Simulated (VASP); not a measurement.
# HfO2 (R3m) in VASP: a series of runs, part 2 of 2

VASP 6.6.1.

### 3 Single point, LDA (shortest bond scaled by 0.76)

Input file INCAR:

```
SYSTEM = HfO2
PREC = Accurate ; ENCUT = 600
EDIFF = 1E-6 ; ISMEAR = -1
SIGMA = 0.03 ; LREAL = .False.
LASPH = .True. ; NELM = 120
ALGO = Normal ; ISIF = 2
LWAVE = .False. ; LCHARG = .True.
GGA = CA ; LELF = .True.
LVHAR = .True. ; NBANDS = 18
GGA_COMPAT = .False.
```

Input file KPOINTS:

```
Automatic mesh
0
Gamma
  8 8 8
  0 0 0
```

Input file POSCAR:

```
HfO2
1.0
    0.0000000000      2.5575000000      2.5575000000
    2.5575000000      0.0000000000      2.5575000000
    2.5575000000      2.5575000000      0.0000000000
Hf O
1 2
Direct
   -0.0900000000      0.0300000000      0.0300000000
    0.3400000000      0.2200000000      0.2200000000
    0.7500000000      0.7500000000      0.7500000000
```

Potentials or basis: VASP PAW LDA potentials, release 64 (Hf_pv, O).

Command:

```console
$ cat potpaw_LDA.64/Hf_pv/POTCAR potpaw_LDA.64/O/POTCAR > POTCAR
$ mpirun -np 1 vasp_std > vasp.out
```

OUTCAR:

```text
SYSTEM = HfO2
   PREC = Accurate
   ENCUT = 600
   EDIFF = 1E-6
   ISMEAR = -1
   LREAL = .False.
   LASPH = .True.
   NELM = 120
   ISIF = 2
   GGA = CA

 ion  position               nearest neighbor table
   1  0.910  0.030  0.030-   2 1.68   3 2.14   3 2.14   3 2.14   2 2.44   2 2.44   2 2.44   3 2.48

   2  0.340  0.220  0.220-   1 1.68   1 2.44   1 2.44   1 2.44
   3  0.750  0.750  0.750-   1 2.14   1 2.14   1 2.14   1 2.48

  LATTYP: Found a face centered cubic cell.
 ALAT       =     5.1150000000

  Lattice vectors:

 A1 = (   0.0000000000,   2.5575000000,   2.5575000000)
 A2 = (   2.5575000000,   0.0000000000,   2.5575000000)
 A3 = (   2.5575000000,   2.5575000000,   0.0000000000)

Analysis of symmetry for initial positions (statically):
=====================================================================
 Subroutine PRICEL returns:
 Original cell was already a primitive cell.

 Routine SETGRP: Setting up the symmetry group for a
 face centered cubic supercell.

 Subroutine GETGRP returns: Found  6 space group operations
 (whereof  6 operations were pure point group operations)
 out of a pool of 48 trial point group operations.

The static configuration has the point symmetry C_3v.

Analysis of symmetry for dynamics (positions and initial velocities):
=====================================================================
 Subroutine PRICEL returns:
 Original cell was already a primitive cell.

 Routine SETGRP: Setting up the symmetry group for a
 face centered cubic supercell.

 Subroutine GETGRP returns: Found  6 space group operations
 (whereof  6 operations were pure point group operations)
 out of a pool of 48 trial point group operations.

The dynamic configuration has the point symmetry C_3v.

 Subroutine INISYM returns: Found  6 space group operations
 (whereof  6 operations are pure point group operations),
 and found     1 'primitive' translations

----------------------------------------------------------------------------------------
[... 115 lines left out ...]
     AMIX_MAG =   1.60;   BMIX_MAG =  1.00
  volume/ion in A,a.u.               =      11.15        75.26
  Fermi-wavevector in a.u.,A,eV,Ry     =   1.423607  2.690227 27.574337  2.026657
  Thomas-Fermi vector in A             =   2.544186
   LORBIT       =      0    0 simple, 1 ext, 2 COOP (PROOUT), +10 PAW based schemes
   GGA     = CA    functional components
   LHFCALC =     F    Hartree Fock is set to
   AEXX    =    0.0000 exact exchange contribution
   IVDW    =     0    specifies the selected vdW correction
   LEPSILON=     F    determine dielectric tensor
   LRPA    =     F    only Hartree local field effects (RPA)
 non-spin polarized calculation
  energy-cutoff  :      600.00
  volume of cell :       33.46
 maximum number of plane-waves:      1139
 NGX is ok and might be reduce to    30
   NGX = 15   NGY = 15   NGZ = 15

 number of electron      21.9999997 magnetization

 Free energy of the ion-electron system (eV)
  ---------------------------------------------------
  ext. energy  EPLUGINS =         0.00000000
  ---------------------------------------------------
  free energy    TOTEN  =       -31.23244585 eV

  energy without entropy =      -31.23244585  energy(sigma->0) =      -31.23244585

 E-fermi :   4.3191     XC(G=0): -12.0801

 val. band max:        3.6145322467   @ k =   0.5000   0.5000   0.0000
 cond. band min:       7.5544936421   @ k =   0.1250  -0.3750   0.2500
 fundamental gap:      3.9399613954
 Fermi energy:         4.3191377442

 k-point     1 :       0.0000    0.0000    0.0000
  band No.  band energies     occupation
      1     -26.1537      2.00000
      2     -25.3157      2.00000
      3     -25.3157      2.00000
      4     -14.4126      2.00000
      5     -11.9351      2.00000
      6      -1.5176      2.00000
[... 481 lines left out ...]
      5     -12.2105      2.00000
      6      -1.5365      2.00000
[... 10 lines left out ...]
     17      15.1800      0.00000
     18      16.0292      0.00000

 [... further k-points ...]

------------------------ aborting loop because EDIFF is reached ----------------------------------------

  FORCE on cell =-STRESS in cart. coord.  units (eV):
  Direction    XX          YY          ZZ          XY          YZ          ZX
  --------------------------------------------------------------------------------------
  -------------------------------------------------------------------------------------
  Total        3.3942213      3.3942213      3.3942213     -5.1963697      5.1963697     -5.1963697
  in kB      162.5450729    162.5450729    162.5450729   -248.8477392    248.8477392   -248.8477392
  external PRESSURE =     162.5450729 kB  Pullay stress =       0.0000000 kB

 VOLUME and BASIS-vectors are now :
 -----------------------------------------------------------------------------
  energy-cutoff  :      600.00
  volume of cell :       33.46
      direct lattice vectors                 reciprocal lattice vectors
     0.000000000  2.557500000  2.557500000    -0.195503421  0.195503421  0.195503421
     2.557500000  0.000000000  2.557500000     0.195503421 -0.195503421  0.195503421
     2.557500000  2.557500000  0.000000000     0.195503421  0.195503421 -0.195503421

 POSITION                                       TOTAL-FORCE (eV/Angst)
 -----------------------------------------------------------------------------------
      0.15345      2.40405      2.40405        -5.597542      5.597542      5.597542
      1.12530      1.43220      1.43220         6.615382     -6.615382     -6.615382
      3.83625      3.83625      3.83625        -1.017840      1.017840      1.017840
 -----------------------------------------------------------------------------------
    total drift:                               -0.000106      0.000107      0.000107

  FREE ENERGIE OF THE ION-ELECTRON SYSTEM (eV)
  ---------------------------------------------------
  free  energy   TOTEN  =       -31.2324458550 eV

  energy  without entropy=      -31.2324458550  energy(sigma->0) =      -31.23244585
```

stdout:

```text
POSCAR found type information on POSCAR HfO
 POSCAR found :  2 types and       3 ions
 scaLAPACK will be used
 LDA part: xc-table for (Slater(with rela. corr.)+CA(PZ))
 , standard interpolation
 POSCAR, INCAR and KPOINTS ok, starting setup
 FFT: planning ... GRIDC
 FFT: planning ... GRID_SOFT
 FFT: planning ... GRID
 WAVECAR not read
 entering main loop
```

Run time: 61 s. Hardware: 1 thread of Intel Xeon 8481C, shared host; peak memory 0.18 GiB.

Results:

```yaml
Free_energy: -31.2324 eV
Pressure: 16.3 GPa
Largest_force: 11.458 eV/Å
Band_gap_on_the_k_mesh: 3.94 eV (least direct gap 4.15 eV)
```

Forces on the atoms (eV/Å):
```
Hf  -5.598  5.598  5.598
O    6.615 -6.615 -6.615
O   -1.018  1.018  1.018
```

Caveat: the cell differs from its parent crystal (shortest bond scaled by 0.76); the cell stands under pressure; spin-orbit coupling is left out, which moves the levels of the heavy elements; forces of over 1 eV/Å act on the atoms, so gaps and moduli don't describe the material at rest.
